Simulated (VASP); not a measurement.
# TiO2 (P4_2/mnm) in VASP: notebook, part 2 of 2

VASP 6.6.1.

## Step 3: Single point, PBE+U (uniaxial strain along c: +1.5 %)

Contents of INCAR:

```
SYSTEM = TiO2
ALGO = Normal ; EDIFF = 1E-7
ENCUT = 520 ; GGA = PE
ISIF = 2 ; ISMEAR = 0
LASPH = .True. ; LCHARG = .False.
LDAU = .True. ; LDAUJ = 0 0
LDAUL = 2 -1 ; LDAUPRINT = 1
LDAUTYPE = 2 ; LDAUU = 4 0
LMAXMIX = 4 ; LREAL = .False.
LWAVE = .False. ; NBANDS = 33
NELM = 150 ; PREC = Accurate
SIGMA = 0.02
```

Contents of KPOINTS:

```
k-points
0
Gamma
  6 6 10
  0 0 0
```

Contents of POSCAR:

```
TiO2
1.0
    4.6229486972      0.0000000000      0.0000000000
    0.0000000000      4.6229486972      0.0000000000
    0.0000000000      0.0000000000      3.0512043906
Ti O
2 4
Direct
    0.5000000000      0.5000000000      0.0000000000
    0.0000000000      0.0000000000      0.5000000000
    0.6943530392      0.6943530392      0.5000000000
    0.8056469608      0.1943530392      0.0000000000
    0.1943530392      0.8056469608      0.0000000000
    0.3056469608      0.3056469608      0.5000000000
```

Potentials or basis: VASP PAW PBE potentials, release 64 (Ti_sv, O).

On the command line:

```sh
cat potpaw_PBE.64/Ti_sv/POTCAR potpaw_PBE.64/O/POTCAR > POTCAR
mpirun -np 1 vasp_std > vasp.out
```

OUTCAR:

```text
SYSTEM = TiO2
   EDIFF = 1E-7
   ENCUT = 520
   GGA = PE
   ISIF = 2
   ISMEAR = 0
   LASPH = .True.
   LREAL = .False.
   NELM = 150
   PREC = Accurate

 ion  position               nearest neighbor table
   1  0.500  0.500  0.000-   3 1.99   6 1.99   3 1.99   6 1.99   5 2.00   4 2.00
   2  0.000  0.000  0.500-   4 1.99   5 1.99   4 1.99   5 1.99   3 2.00   6 2.00
   3  0.694  0.694  0.500-   1 1.99   1 1.99   2 2.00
   4  0.806  0.194  0.000-   2 1.99   2 1.99   1 2.00
   5  0.194  0.806  0.000-   2 1.99   2 1.99   1 2.00
   6  0.306  0.306  0.500-   1 1.99   1 1.99   2 2.00

  LATTYP: Found a simple tetragonal cell.
 ALAT       =     4.6229486972
 C/A-ratio  =     0.6600126003

  Lattice vectors:

 A1 = (   4.6229486972,   0.0000000000,   0.0000000000)
 A2 = (   0.0000000000,   4.6229486972,   0.0000000000)
 A3 = (   0.0000000000,   0.0000000000,   3.0512043906)

Analysis of symmetry for initial positions (statically):
=====================================================================
 Subroutine PRICEL returns:
 Original cell was already a primitive cell.

[... 246 lines left out ...]
  free energy    TOTEN  =       -48.44648330 eV

  energy without entropy =      -48.44648330  energy(sigma->0) =      -48.44648330

 E-fermi :   4.8801     XC(G=0): -11.2030

 val. band max:        4.7694635663   @ k =   0.0000   0.0000   0.0000
 cond. band min:       7.0430062864   @ k =   0.0000   0.0000   0.0000
 fundamental gap:      2.2735427201
 Fermi energy:         4.8800529934

 k-point     1 :       0.0000    0.0000    0.0000
  band No.  band energies     occupation
      1     -53.4290      2.00000
      2     -53.4159      2.00000
      3     -29.6453      2.00000
      4     -29.6453      2.00000
      5     -29.5162      2.00000
      6     -29.5162      2.00000
[... 853 lines left out ...]
     32       9.6688      0.00000
     33      10.8041      0.00000

 [... further k-points ...]
[... 5 lines left out ...]
  --------------------------------------------------------------------------------------
  -------------------------------------------------------------------------------------
  Total        1.2496001      1.2496001     -0.5863165      0.0000000      0.0000000      0.0000000
  in kB       30.7023898     30.7023898    -14.4056637      0.0000000      0.0000000      0.0000000
  external PRESSURE =      15.6663720 kB  Pullay stress =       0.0000000 kB

 VOLUME and BASIS-vectors are now :
 -----------------------------------------------------------------------------
  energy-cutoff  :      520.00
  volume of cell :       65.21
      direct lattice vectors                 reciprocal lattice vectors
     4.622948697  0.000000000  0.000000000     0.216312156  0.000000000  0.000000000
     0.000000000  4.622948697  0.000000000     0.000000000  0.216312156  0.000000000
     0.000000000  0.000000000  3.051204391     0.000000000  0.000000000  0.327739434

 POSITION                                       TOTAL-FORCE (eV/Angst)
 -----------------------------------------------------------------------------------
      2.31147      2.31147      0.00000        -0.000000     -0.000000      0.000000
      0.00000      0.00000      1.52560        -0.000000     -0.000000      0.000000
      3.20996      3.20996      1.52560         0.060048      0.060048      0.000000
      3.72446      0.89848      0.00000        -0.060048      0.060048      0.000000
      0.89848      3.72446      0.00000         0.060048     -0.060048     -0.000000
      1.41299      1.41299      1.52560        -0.060048     -0.060048     -0.000000
 -----------------------------------------------------------------------------------
    total drift:                                0.000000      0.000000     -0.000000

  FREE ENERGIE OF THE ION-ELECTRON SYSTEM (eV)
  ---------------------------------------------------
  free  energy   TOTEN  =       -48.4464833025 eV

  energy  without entropy=      -48.4464833025  energy(sigma->0) =      -48.44648330
```

Wall time 2.7 min (1 thread of Intel Xeon 8259CL, shared host); peak memory 0.24 GiB.

What came out:

```
Free energy            : -48.4465 eV
Pressure               : 1.6 GPa
Largest force          : 0.085 eV/Å
Band gap on the k mesh : 2.27 eV, direct
```

Forces in eV/Å, atoms in the order of the input:
```
Ti   0.000  0.000  0.000
Ti   0.000  0.000  0.000
O    0.060  0.060  0.000
O   -0.060  0.060  0.000
O    0.060 -0.060  0.000
O   -0.060 -0.060  0.000
```

Levels at points of the mesh, in eV from the valence-band top:
```tsv
k point	band 22	band 23	band 24	band 25	band 26	band 27
(0.00, 0.00, 0.00)	-0.49	-0.49	0.00	2.27	2.52	2.72
(0.50, 0.00, 0.00)	-1.80	-0.75	-0.75	2.85	2.85	3.29
(0.50, 0.50, 0.00)	-1.54	-1.12	-1.12	2.28	2.28	2.80
(0.00, 0.00, 0.50)	-2.27	-1.44	-1.44	3.25	3.25	3.34
(0.50, 0.00, 0.50)	-1.94	-1.04	-1.04	2.29	2.29	3.41
(0.50, 0.50, 0.50)	-1.20	-0.72	-0.72	2.89	2.89	3.42
```

Eigenvalues of the final occupation matrices:
| site | spin | trace | eigenvalues |
| --- | --- | --- | --- |
| site 1 d | 1 | 0.77 | 0.07 0.09 0.10 0.24 0.26 |
| site 1 d | 2 | 0.77 | 0.07 0.09 0.10 0.24 0.26 |
| site 2 d | 1 | 0.77 | 0.07 0.09 0.10 0.24 0.26 |
| site 2 d | 2 | 0.77 | 0.07 0.09 0.10 0.24 0.26 |

Caveat: the cell differs from its parent crystal (uniaxial strain along c: +1.5 %).

## Step 4: Single point, PBE+U (uniaxial strain along c: +3.0 %, then relaxed in part)

Contents of INCAR:

```
PREC     = Accurate       # precision mode
ENCUT    = 520            # plane-wave cutoff, eV
EDIFF    = 1E-7           # SCF threshold, eV
ISMEAR   = 0              # smearing method
SIGMA    = 0.02           # smearing width, eV
LREAL    = F              # projectors in reciprocal space
LASPH    = T              # aspherical terms in the spheres
NELM     = 150            # most SCF steps
ALGO     = Normal         # electronic algorithm
ISIF     = 2              # what is computed and relaxed
LWAVE    = F              # write WAVECAR
LCHARG   = F              # write CHGCAR
LMAXMIX  = 4              # l up to which the mixer works
LDAU     = T              # DFT+U
LDAUTYPE = 2            
LDAUL    = 2 -1           # shell
LDAUU    = 4 0            # U, eV
LDAUJ    = 0 0          
LDAUPRINT= 1            
GGA      = PE             # functional
NBANDS   = 33             # bands
```

Contents of KPOINTS:

```
Automatic mesh
0
Gamma
  6 6 10
```

Contents of POSCAR:

```
TiO2
1.0
    4.5940680229      0.0000000000      0.0000000000
    0.0000000000      4.5940680229      0.0000000000
    0.0000000000      0.0000000000      3.0962960811
Ti O
2 4
Direct
    0.5000000000      0.5000000000      0.0000000000
    0.0000000000      0.0000000000      0.5000000000
    0.6940232294      0.6940232294      0.5000000000
    0.8059767706      0.1940232294      0.0000000000
    0.1940232294      0.8059767706      0.0000000000
    0.3059767706      0.3059767706      0.5000000000
```

On the command line:

```sh
cat potpaw_PBE.64/Ti_sv/POTCAR potpaw_PBE.64/O/POTCAR > POTCAR
mpirun -np 1 vasp_std > vasp.out
```

Run time: 2.7 min. Hardware: 1 thread of Intel Xeon 8259CL, shared host; peak memory 0.24 GiB.

It converged, with:

```
Free energy            : -48.4065 eV
Pressure               : 0.4 GPa
Largest force          : 0.092 eV/Å
Band gap on the k mesh : 2.26 eV, direct
```

Forces on the atoms (eV/Å):
```
Ti   0.000  0.000  0.000
Ti   0.000  0.000  0.000
O    0.065  0.065  0.000
O   -0.065  0.065  0.000
O    0.065 -0.065  0.000
O   -0.065 -0.065  0.000
```

Stress tensor (GPa, compression positive):
```
 3.64  0.00  0.00
 0.00  3.64  0.00
 0.00  0.00 -5.96
```

Levels at points of the mesh, in eV from the valence-band top:
| k point | band 21 | band 22 | band 23 | band 24 | band 25 | band 26 | band 27 | band 28 |
| --- | --- | --- | --- | --- | --- | --- | --- | --- |
| (0.00, 0.00, 0.00) | -0.94 | -0.47 | -0.47 | 0.00 | 2.26 | 2.55 | 2.65 | 2.71 |
| (0.50, 0.00, 0.00) | -1.89 | -1.89 | -0.75 | -0.75 | 2.84 | 2.84 | 3.24 | 3.24 |
| (0.50, 0.50, 0.00) | -1.62 | -1.62 | -1.09 | -1.09 | 2.29 | 2.29 | 2.73 | 2.73 |
| (0.00, 0.00, 0.50) | -2.33 | -2.33 | -1.42 | -1.42 | 3.19 | 3.19 | 3.24 | 3.24 |
| (0.50, 0.00, 0.50) | -1.93 | -1.93 | -1.04 | -1.04 | 2.27 | 2.27 | 3.27 | 3.27 |
| (0.50, 0.50, 0.50) | -1.21 | -1.21 | -0.70 | -0.70 | 2.86 | 2.86 | 3.28 | 3.28 |

Eigenvalues of the final occupation matrices:
```csv
site,spin,trace,eigenvalues
site 1 d,1,0.77,0.07 0.09 0.10 0.25 0.26
site 1 d,2,0.77,0.07 0.09 0.10 0.25 0.26
site 2 d,1,0.77,0.07 0.09 0.10 0.25 0.26
site 2 d,2,0.77,0.07 0.09 0.10 0.25 0.26
```

Caveat: the cell differs from its parent crystal (uniaxial strain along c: +3.0 %, then relaxed in part).

## Step 5: Single point, PBE+U

This run uses another cell than the first one, of 10.89 Å³/atom, 1.050 times its volume.

Contents of INCAR:

```
SYSTEM = TiO2
PREC     = Accurate       ! precision mode
ENCUT    = 520            ! plane-wave cutoff, eV
EDIFF    = 1E-7           ! SCF threshold, eV
ISMEAR   = 0              ! smearing method
SIGMA    = 0.02           ! smearing width, eV
LREAL    = .FALSE.        ! projectors in reciprocal space
LASPH    = .TRUE.         ! aspherical terms in the spheres
NELM     = 150            ! most SCF steps
ALGO     = Normal         ! electronic algorithm
ISIF     = 2              ! what is computed and relaxed
LWAVE    = .FALSE.        ! write WAVECAR
LCHARG   = .TRUE.         ! write CHGCAR
LMAXMIX  = 4              ! l up to which the mixer works
LDAU     = .TRUE.         ! DFT+U
LDAUTYPE = 2            
LDAUL    = 2 -1           ! shell
LDAUU    = 4 0            ! U, eV
LDAUJ    = 0 0          
LDAUPRINT= 1            
GGA      = PE             ! functional
LELF     = .TRUE.         ! ELF
LVHAR    = .TRUE.       
NBANDS   = 33             ! bands
```

Contents of KPOINTS:

```
regular mesh
0
G
  6 6 10
  0 0 0
```

POSCAR is that of step 4.

Potentials or basis: VASP PAW PBE potentials, release 64 (Ti_sv, O).

On the command line:

```sh
cat potpaw_PBE.64/Ti_sv/POTCAR potpaw_PBE.64/O/POTCAR > POTCAR
mpirun -np 1 vasp_std > vasp.out
```

OUTCAR:

```text
SYSTEM = TiO2
   PREC = Accurate
   ENCUT = 520
   EDIFF = 1E-7
   ISMEAR = 0
   LREAL = .FALSE.
   LASPH = .TRUE.
   NELM = 150
   ISIF = 2
   GGA = PE

 ion  position               nearest neighbor table
   1  0.500  0.500  0.000-   4 1.99   5 1.99   3 2.00   6 2.00   3 2.00   6 2.00
   2  0.000  0.000  0.500-   3 1.99   6 1.99   5 2.00   4 2.00   4 2.00   5 2.00
   3  0.694  0.694  0.500-   2 1.99   1 2.00   1 2.00
   4  0.806  0.194  0.000-   1 1.99   2 2.00   2 2.00
   5  0.194  0.806  0.000-   1 1.99   2 2.00   2 2.00
   6  0.306  0.306  0.500-   2 1.99   1 2.00   1 2.00

  LATTYP: Found a simple tetragonal cell.
 ALAT       =     4.5940680229
 C/A-ratio  =     0.6739769776

  Lattice vectors:

 A1 = (   4.5940680229,   0.0000000000,   0.0000000000)
 A2 = (   0.0000000000,   4.5940680229,   0.0000000000)
 A3 = (   0.0000000000,   0.0000000000,   3.0962960811)

Analysis of symmetry for initial positions (statically):
=====================================================================
 Subroutine PRICEL returns:
 Original cell was already a primitive cell.

 Routine SETGRP: Setting up the symmetry group for a
 simple tetragonal supercell.

 Subroutine GETGRP returns: Found 16 space group operations
 (whereof  8 operations were pure point group operations)
 out of a pool of 16 trial point group operations.

The static configuration has the point symmetry D_2h.
 The point group associated with its full space group is D_4h.

Analysis of symmetry for dynamics (positions and initial velocities):
[... 221 lines left out ...]
  o =  0.0937  v =  0.0000  0.0000  0.0000  0.0000  0.0000  0.0000 -0.7071  0.0000 -0.7071 -0.0000      0.0000  0.0000  0.0000  0.0000  0.0000  0.0000  0.0000  0.0000  0.0000  0.0000
  o =  0.1008  v =  0.0000 -0.0000 -0.0000 -0.0000  1.0000  0.0000  0.0000  0.0000  0.0000  0.0000      0.0000  0.0000  0.0000  0.0000  0.0000  0.0000  0.0000  0.0000  0.0000  0.0000
  o =  0.1008  v =  0.0000  0.0000  0.0000  0.0000  0.0000  0.0000 -0.0000 -0.0000 -0.0000  1.0000      0.0000  0.0000  0.0000  0.0000  0.0000  0.0000  0.0000  0.0000  0.0000  0.0000
  o =  0.2471  v = -0.8260  0.0000  0.5636  0.0000  0.0000  0.0000  0.0000  0.0000  0.0000  0.0000      0.0000  0.0000  0.0000  0.0000  0.0000  0.0000  0.0000  0.0000  0.0000  0.0000
  o =  0.2471  v =  0.0000  0.0000  0.0000  0.0000  0.0000 -0.8260  0.0000  0.5636  0.0000  0.0000      0.0000  0.0000  0.0000  0.0000  0.0000  0.0000  0.0000  0.0000  0.0000  0.0000
  o =  0.2559  v =  0.0000  0.0000  0.0000  0.0000  0.0000  0.0000 -0.7071 -0.0000  0.7071  0.0000      0.0000  0.0000  0.0000  0.0000  0.0000  0.0000  0.0000  0.0000  0.0000  0.0000
  o =  0.2559  v =  0.0000 -0.7071 -0.0000  0.7071  0.0000  0.0000  0.0000  0.0000  0.0000  0.0000      0.0000  0.0000  0.0000  0.0000  0.0000  0.0000  0.0000  0.0000  0.0000  0.0000

 number of electron      48.0000038 magnetization

 Free energy of the ion-electron system (eV)
  ---------------------------------------------------
  ext. energy  EPLUGINS =         0.00000000
  ---------------------------------------------------
  free energy    TOTEN  =       -48.40645504 eV

  energy without entropy =      -48.40645504  energy(sigma->0) =      -48.40645504

 E-fermi :   5.0204     XC(G=0): -11.1988

 val. band max:        4.7846470288   @ k =   0.0000   0.0000   0.0000
 cond. band min:       7.0463913775   @ k =   0.0000   0.0000   0.0000
 fundamental gap:      2.2617443487
 Fermi energy:         5.0203868108

 k-point     1 :       0.0000    0.0000    0.0000
  band No.  band energies     occupation
      1     -53.4620      2.00000
      2     -53.4485      2.00000
      3     -29.6787      2.00000
      4     -29.6787      2.00000
      5     -29.5453      2.00000
      6     -29.5453      2.00000
[... 853 lines left out ...]
     32       9.6278      0.00000
     33      10.7742      0.00000

 [... further k-points ...]
[... 5 lines left out ...]
  --------------------------------------------------------------------------------------
  -------------------------------------------------------------------------------------
  Total        1.4842069      1.4842069     -2.4297555      0.0000000      0.0000000      0.0000000
  in kB       36.3887965     36.3887965    -59.5711295      0.0000000      0.0000000      0.0000000
  external PRESSURE =       4.4021545 kB  Pullay stress =       0.0000000 kB

 VOLUME and BASIS-vectors are now :
 -----------------------------------------------------------------------------
  energy-cutoff  :      520.00
  volume of cell :       65.35
      direct lattice vectors                 reciprocal lattice vectors
     4.594068023  0.000000000  0.000000000     0.217672006  0.000000000  0.000000000
     0.000000000  4.594068023  0.000000000     0.000000000  0.217672006  0.000000000
     0.000000000  0.000000000  3.096296081     0.000000000  0.000000000  0.322966530

 POSITION                                       TOTAL-FORCE (eV/Angst)
 -----------------------------------------------------------------------------------
      2.29703      2.29703      0.00000         0.000000      0.000000     -0.000000
      0.00000      0.00000      1.54815         0.000000      0.000000     -0.000000
      3.18839      3.18839      1.54815         0.064980      0.064980     -0.000000
      3.70271      0.89136      0.00000        -0.064980      0.064980     -0.000000
      0.89136      3.70271      0.00000         0.064980     -0.064980     -0.000000
      1.40568      1.40568      1.54815        -0.064980     -0.064980      0.000000
 -----------------------------------------------------------------------------------
    total drift:                                0.000000      0.000000     -0.000000

  FREE ENERGIE OF THE ION-ELECTRON SYSTEM (eV)
  ---------------------------------------------------
  free  energy   TOTEN  =       -48.4064550436 eV

  energy  without entropy=      -48.4064550436  energy(sigma->0) =      -48.40645504
```

It took 2.8 min on 1 thread of Intel Xeon 8259CL, shared host; peak memory 0.24 GiB.

Results:

```
Free energy            : -48.4065 eV
Pressure               : 0.4 GPa
Largest force          : 0.092 eV/Å
Band gap on the k mesh : 2.26 eV, direct
```

Forces in eV/Å, atoms in the order of the input:
```
Ti   0.000  0.000  0.000
Ti   0.000  0.000  0.000
O    0.065  0.065  0.000
O   -0.065  0.065  0.000
O    0.065 -0.065  0.000
O   -0.065 -0.065  0.000
```

Eigenvalues of the final occupation matrices:
```csv
site,spin,trace,eigenvalues
site 1 d,1,0.77,0.07 0.09 0.10 0.25 0.26
site 1 d,2,0.77,0.07 0.09 0.10 0.25 0.26
site 2 d,1,0.77,0.07 0.09 0.10 0.25 0.26
site 2 d,2,0.77,0.07 0.09 0.10 0.25 0.26
```

A k mesh can miss the band edges.

## Step 6: Summary

```csv
cell,gap on the mesh (eV),pressure (GPa),largest force (eV/Å)
"a = 4.501, b = 4.501, c = 3.072 Å, 6 atoms",2.38,12.0,0.07
"a = 4.623, b = 4.623, c = 3.051 Å, 6 atoms",2.27,1.6,0.08
"a = 4.594, b = 4.594, c = 3.096 Å, 6 atoms",2.26,0.4,0.09
```

Alike in all rows: task single point; level PBE+U; potentials or basis VASP PAW PBE potentials, release 64 (Ti_sv, O); no spin polarisation; Ti d U = 4.0 eV; k mesh 6 × 6 × 10; cutoff (eV) 520; smearing gaussian 0.02 eV.

Absolute energies hang on the potentials; compare differences alone.
